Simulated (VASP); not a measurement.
# Mo in VASP: single point with PBE

Aim: the single point of Mo with PBE.

All numbers are computed with VASP 6.6.1; they aren't measurements. Logs are shortened: lines on timing, memory, paths and dates and some standing lists are left out, and cuts for length are marked.

### 1 The cell of the first run

The cell holds a slab with vacuum, 4 atoms: a = 3.165 Å, b = 3.165 Å, c = 25.687 Å, α = 90.00°, β = 90.00°, γ = 90.00°.

### 2 Single point, PBE

Input file INCAR:

```
SYSTEM = Mo
PREC = Accurate
ENCUT = 400
EDIFF = 1E-6
ISMEAR = 1
SIGMA = 0.1
LREAL = .FALSE.
LASPH = .TRUE.
NELM = 120
ALGO = Normal
ISIF = 2
LWAVE = .FALSE.
LCHARG = .FALSE.
LDIPOL = .TRUE.
IDIPOL = 3
DIPOL = 0.5 0.5 0.660
GGA = PE
NBANDS = 36
GGA_COMPAT = .FALSE.
NELMDL = -8
```

Input file KPOINTS:

```
Automatic mesh
0
G
  10 10 1
  0 0 0
```

Input file POSCAR:

```
Mo
1.0
    3.1646185137      0.0000000000      0.0000000000
    0.0000000000      3.1646185137      0.0000000000
    0.0000000000      0.0000000000     25.6866380807
Mo
4
Direct
    0.0000000000      0.0000000000      0.5721604848
    0.5000000000      0.5000000000      0.6283549484
    1.0000000000      0.0000000000      0.6936966546
    0.5000000000      0.5000000000      0.7463324036
```

Potentials or basis: VASP PAW PBE potentials, release 64 (Mo_sv).

Command:

```console
cat potpaw_PBE.64/Mo_sv/POTCAR > POTCAR
mpirun -np 1 vasp_std > vasp.out
```

OUTCAR:

```text
SYSTEM = Mo
   PREC = Accurate
   ENCUT = 400
   EDIFF = 1E-6
   ISMEAR = 1
   LREAL = .FALSE.
   LASPH = .TRUE.
   NELM = 120
   ISIF = 2
   GGA = PE
   NELMDL = -8

 ion  position               nearest neighbor table
   1  0.000  0.000  0.572-   2 2.66   2 2.66   2 2.66   2 2.66   3 3.12
   2  0.500  0.500  0.628-   1 2.66   1 2.66   1 2.66   1 2.66   3 2.80   3 2.80   3 2.80   3 2.80
                             4 3.03
   3  0.000  0.000  0.694-   4 2.61   4 2.61   4 2.61   4 2.61   2 2.80   2 2.80   2 2.80   2 2.80
                             1 3.12
   4  0.500  0.500  0.746-   3 2.61   3 2.61   3 2.61   3 2.61   2 3.03

  LATTYP: Found a simple tetragonal cell.
 ALAT       =     3.1646185137
 C/A-ratio  =     8.1168197587

  Lattice vectors:

 A1 = (   3.1646185137,   0.0000000000,   0.0000000000)
 A2 = (   0.0000000000,   3.1646185137,   0.0000000000)
 A3 = (   0.0000000000,   0.0000000000,  25.6866380807)

Analysis of symmetry for initial positions (statically):
=====================================================================
 Subroutine PRICEL returns:
 Original cell was already a primitive cell.

 Routine SETGRP: Setting up the symmetry group for a
 simple tetragonal supercell.

 Subroutine GETGRP returns: Found  8 space group operations
 (whereof  8 operations were pure point group operations)
 out of a pool of 16 trial point group operations.

The static configuration has the point symmetry C_4v.

Analysis of symmetry for dynamics (positions and initial velocities):
=====================================================================
 Subroutine PRICEL returns:
 Original cell was already a primitive cell.

 Routine SETGRP: Setting up the symmetry group for a
 simple tetragonal supercell.

 Subroutine GETGRP returns: Found  8 space group operations
 (whereof  8 operations were pure point group operations)
 out of a pool of 16 trial point group operations.

The dynamic configuration has the point symmetry C_4v.

 Subroutine INISYM returns: Found  8 space group operations
 (whereof  8 operations are pure point group operations),
 and found     1 'primitive' translations

----------------------------------------------------------------------------------------

                                     Primitive cell

  volume of cell :     257.2468

  direct lattice vectors                    reciprocal lattice vectors
     3.164618514  0.000000000  0.000000000     0.315993854  0.000000000  0.000000000
     0.000000000  3.164618514  0.000000000     0.000000000  0.315993854  0.000000000
     0.000000000  0.000000000 25.686638081     0.000000000  0.000000000  0.038930747

  length of vectors
     3.164618514  3.164618514 25.686638081     0.315993854  0.315993854  0.038930747

  position of ions in fractional coordinates (direct lattice)
     0.000000000  0.000000000  0.572160485
     0.500000000  0.500000000  0.628354948
     0.000000000  0.000000000  0.693696655
     0.500000000  0.500000000  0.746332404

  ion indices of the primitive-cell ions
   primitive index   ion index
                 1           1
                 2           2
                 3           3
                 4           4

----------------------------------------------------------------------------------------

 KPOINTS: Automatic mesh

Automatic generation of k-mesh.
 Grid dimensions read from file:
 generate k-points for:   10   10    1

 Generating k-lattice:

  Cartesian coordinates                     Fractional coordinates (reciprocal lattice)
     0.031599385  0.000000000  0.000000000     0.100000000  0.000000000  0.000000000
     0.000000000  0.031599385  0.000000000     0.000000000  0.100000000  0.000000000
     0.000000000  0.000000000  0.038930747     0.000000000  0.000000000  1.000000000

  Length of vectors
     0.031599385  0.031599385  0.038930747

  Shift w.r.t. Gamma in fractional coordinates (k-lattice)
     0.000000000  0.000000000  0.000000000

 Subroutine IBZKPT returns following result:
 ===========================================

 Found     21 irreducible k-points:

 Following reciprocal coordinates:
            Coordinates               Weight
  0.000000  0.000000  0.000000      1.000000
  0.100000  0.000000  0.000000      4.000000
  0.200000  0.000000  0.000000      4.000000
  0.300000  0.000000  0.000000      4.000000
  0.400000  0.000000  0.000000      4.000000
  0.500000  0.000000  0.000000      2.000000
[... 13 lines left out ...]
  0.500000  0.400000  0.000000      4.000000
  0.500000  0.500000  0.000000      1.000000
   k-points           NKPTS =     21   k-points in BZ     NKDIM =     21   number of bands    NBANDS=     36
   number of dos      NEDOS =    301   number of ions     NIONS =      4
   total plane-waves  NPLWV =  96768
   dimension x,y,z NGX =    24 NGY =   24 NGZ =  168
   dimension x,y,z NGXF=    48 NGYF=   48 NGZF=  336
   ions per type =               4
   NGX,Y,Z   is equivalent  to a cutoff of  12.61, 12.61, 10.87 a.u.
   NGXF,Y,Z  is equivalent  to a cutoff of  25.22, 25.22, 21.75 a.u.
 SYSTEM =  Mo
   PREC   = accura    normal or accurate (medium, high low for compatibility)
   ISTART =      0    job   : 0-new  1-cont  2-samecut
   ICHARG =      2    charge: 1-file 2-atom 10-const
   ISPIN  =      1    spin polarized calculation?
   LNONCOLLINEAR =      F non collinear calculations
   LSORBIT =      F    spin-orbit coupling
   LASPH  =      T    aspherical Exc in radial PAW
   ENCUT  =  400.0 eV  29.40 Ry    5.42 a.u.   5.16  5.16 41.89*2*pi/ulx,y,z
   NELM   =    120;   NELMIN=  2; NELMDL= -8     # of ELM steps
   EDIFF  = 0.1E-05   stopping-criterion for ELM
   LREAL  =      F    real-space projection
   EDIFFG = 0.1E-04   stopping-criterion for IOM
   NSW    =      0    number of steps for IOM
   IBRION =     -1    ionic relax: 0-MD 1-quasi-New 2-CG
   NFREE  =      0    steps in history (QN), initial steepest desc. (CG)
   ISIF   =      2    stress and relaxation
   ISYM   =      2    0-nonsym 1-usesym 2-fastsym
   POTIM  = 0.5000    time-step for ionic-motion
   TEBEG  =    0.0;   TEEND  =   0.0 temperature during run
   PSTRESS=    0.0 pullay stress
   NELECT =      56.0000    total number of electrons
   NUPDOWN=      -1.0000    fix difference up-down
   EMIN   =  10.00;   EMAX   =-10.00  energy-range for DOS
   EFERMI =   0.00;   METHOD = LEGACY
   ISMEAR =     1;   SIGMA  =   0.10  broadening in eV -4-tet -1-fermi 0-gaus
   EFERMI_NEDOS =   21; number of points for ismear=-14 and -15
   IALGO  =     38    algorithm
   IMIX   =      4    mixing-type and parameters
     AMIX     =   0.40;   BMIX     =  1.00
     AMIX_MAG =   1.60;   BMIX_MAG =  1.00
  volume/ion in A,a.u.               =      64.31       434.00
  Fermi-wavevector in a.u.,A,eV,Ry     =   0.984814  1.861028 13.195725  0.969858
  Thomas-Fermi vector in A             =   2.116075
   LORBIT       =      0    0 simple, 1 ext, 2 COOP (PROOUT), +10 PAW based schemes
   GGA     = PE    functional components
   LHFCALC =     F    Hartree Fock is set to
   AEXX    =    0.0000 exact exchange contribution
   IVDW    =     0    specifies the selected vdW correction
   LEPSILON=     F    determine dielectric tensor
   LRPA    =     F    only Hartree local field effects (RPA)
 non-spin polarized calculation
 Methfessel and Paxton  Order N= 1 SIGMA  =   0.10
  energy-cutoff  :      400.00
  volume of cell :      257.25
 maximum number of plane-waves:      4707
 NGX is ok and might be reduce to    24

 dipolmoment           0.000000      0.000000     -0.002319 electrons x Angstroem

 number of electron      56.0000009 magnetization

 dipolmoment           0.000000      0.000000      0.001867 electrons x Angstroem

 Free energy of the ion-electron system (eV)
  ---------------------------------------------------
  ext. energy  EPLUGINS =         0.00000000
  ---------------------------------------------------
  free energy    TOTEN  =       -39.71614007 eV

  energy without entropy =      -39.71486422  energy(sigma->0) =      -39.71571478

 E-fermi :   0.1863     XC(G=0):  -4.1415

 val. band max:        0.1825830645   @ k =   0.1000   0.0000   0.0000
 cond. band min:       0.1918462995   @ k =   0.5000   0.3000   0.0000
 fundamental gap:      0.0092632350
 Fermi energy:         0.1862920281

 k-point     1 :       0.0000    0.0000    0.0000
  band No.  band energies     occupation
      1     -60.7212      2.00000
      2     -60.5720      2.00000
      3     -60.2715      2.00000
      4     -60.1709      2.00000
      5     -34.9543      2.00000
      6     -34.9373      2.00000
[... 28 lines left out ...]
     35       2.4475      0.00000
     36       3.0498      0.00000

 k-point     2 :       0.1000    0.0000    0.0000
  band No.  band energies     occupation
      1     -60.7106      2.00000
      2     -60.5664      2.00000
      3     -60.2752      2.00000
      4     -60.1764      2.00000
      5     -35.0099      2.00000
      6     -34.9735      2.00000
[... 28 lines left out ...]
     35       2.2496      0.00000
     36       2.5517      0.00000

 k-point     3 :       0.2000    0.0000    0.0000
  band No.  band energies     occupation
      1     -60.6808      2.00000
      2     -60.5519      2.00000
      3     -60.2860      2.00000
      4     -60.1919      2.00000
      5     -35.1126      2.00000
      6     -35.0705      2.00000
[... 28 lines left out ...]
     35       2.4338      0.00000
     36       2.4838      0.00000
[... 625 lines left out ...]
 k-point    20 :       0.5000    0.4000    0.0000
  band No.  band energies     occupation
      1     -60.5474      2.00000
      2     -60.5137      2.00000
      3     -60.3057      2.00000
      4     -60.2235      2.00000
      5     -35.3153      2.00000
      6     -35.3091      2.00000
[... 28 lines left out ...]
     35       2.9998      0.00000
     36       3.0216      0.00000

 k-point    21 :       0.5000    0.5000    0.0000
  band No.  band energies     occupation
      1     -60.5454      2.00000
      2     -60.5117      2.00000
      3     -60.3038      2.00000
      4     -60.2215      2.00000
      5     -35.3427      2.00000
      6     -35.3427      2.00000
[... 28 lines left out ...]
     35       3.0761      0.00000
     36       3.1022      0.00000

------------------------ aborting loop because EDIFF is reached ----------------------------------------

 vacuum level on the upper side and lower side of the slab       (xc-potential included)         0.009        -0.024

  FORCE on cell =-STRESS in cart. coord.  units (eV):
  Direction    XX          YY          ZZ          XY          YZ          ZX
  --------------------------------------------------------------------------------------
  -------------------------------------------------------------------------------------
  Total       -4.4123151     -4.4123151     -1.0637019      0.0000000     -0.0000000      0.0000000
  in kB      -27.4806567    -27.4806567     -6.6249181      0.0000000     -0.0000000      0.0000000
  external PRESSURE =     -20.5287439 kB  Pullay stress =       0.0000000 kB

 VOLUME and BASIS-vectors are now :
 -----------------------------------------------------------------------------
  energy-cutoff  :      400.00
  volume of cell :      257.25
      direct lattice vectors                 reciprocal lattice vectors
     3.164618514  0.000000000  0.000000000     0.315993854  0.000000000  0.000000000
     0.000000000  3.164618514  0.000000000     0.000000000  0.315993854  0.000000000
     0.000000000  0.000000000 25.686638081     0.000000000  0.000000000  0.038930747

 POSITION                                       TOTAL-FORCE (eV/Angst)
 -----------------------------------------------------------------------------------
      0.00000      0.00000     14.69688        -0.000000     -0.000000      0.757434
      1.58231      1.58231     16.14033         0.000000      0.000000     -0.878410
      0.00000      0.00000     17.81873         0.000000     -0.000000     -0.058179
      1.58231      1.58231     19.17077         0.000000     -0.000000      0.179155
 -----------------------------------------------------------------------------------
    total drift:                                0.000000     -0.000000      0.000016

  FREE ENERGIE OF THE ION-ELECTRON SYSTEM (eV)
  ---------------------------------------------------
  free  energy   TOTEN  =       -39.7161400694 eV

  energy  without entropy=      -39.7148642153  energy(sigma->0) =      -39.71571478

 vacuum level on the upper side and lower side of the slab         3.989         3.956
```

Run time: 3.9 min. Hardware: 1 thread of AMD EPYC 7R13 (Zen 3), shared host; peak memory 0.31 GiB.

Results:

| Item | Value |
| --- | --- |
| Free energy | -39.7161 eV |
| Largest force | 0.878 eV/Å |
| Band gap on the k mesh | zero (bands 28 and 29 overlap by 1.80 eV) |

Forces on the atoms (eV/Å):
```
Mo   0.000  0.000  0.757
Mo   0.000  0.000 -0.878
Mo   0.000  0.000 -0.058
Mo   0.000  0.000  0.179
```
